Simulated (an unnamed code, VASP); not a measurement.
**One calculation of SrAg3, two programs**

```
Sr Ag
1.0
     4.46752    0.00000    0.00000
     0.00000    4.46752    0.00000
     0.00000    0.00000    4.46752
Sr Ag
1 3
Direct
  0.00000 0.00000 0.00000
  0.00000 0.50000 0.50000
  0.50000 0.00000 0.50000
  0.50000 0.50000 0.00000
```

Alike in both runs: task relaxation of cell and atoms; functional PBE; k mesh 10 × 10 × 10; occupations gaussian, width 0.1 eV; no spin polarisation.

|  | VASP | unnamed code |
| --- | --- | --- |
| version | VASP 6.6.1 | unnamed code |
| potentials or method | VASP PAW PBE potentials, release 64 (Sr_sv, Ag) | scalar-relativistic, plane waves, PAW |
| plane-wave cutoff (eV) | 600 | 420 |
| valence electrons in the cell | 43 | 67 |

|  | VASP | unnamed code | unnamed code less VASP |
| --- | --- | --- | --- |
| gap on the k mesh at the Fermi level, each at its own relaxed structure (eV) | none | none | - |
| relaxed volume (Å³/atom) | 23.93 | 23.90 | -0.033 |
| relaxed length of the cell vector where the two differ most in proportion (Å) | 4.574 | 4.572 | -0.0021 |

A gap of «none» marks a metal or a gap that the smearing closes. VASP's potentials hold 43 valence electrons a cell and the unnamed code's 67, so a difference there can come from the potentials and not from the codes.

Cost of the runs:

|  | VASP | unnamed code |
| --- | --- | --- |
| wall time | not given | 58 s |
| run on | 1 core | 1 thread |
| processor | virtual AMD Turin | Arm Neoverse V1 |
| launch command | `mpirun -np 1 vasp_std > vasp.out` | `dft run input.yaml --threads 1 --pin off --max-ram 2560MiB --backend cpu --events-out ev --progress --plain --runs-dir out` |

Each time is that of a single run on a shared host, so it is rough. The unnamed code's time covers its whole relaxation, of 5 steps. The unnamed code was a development build.
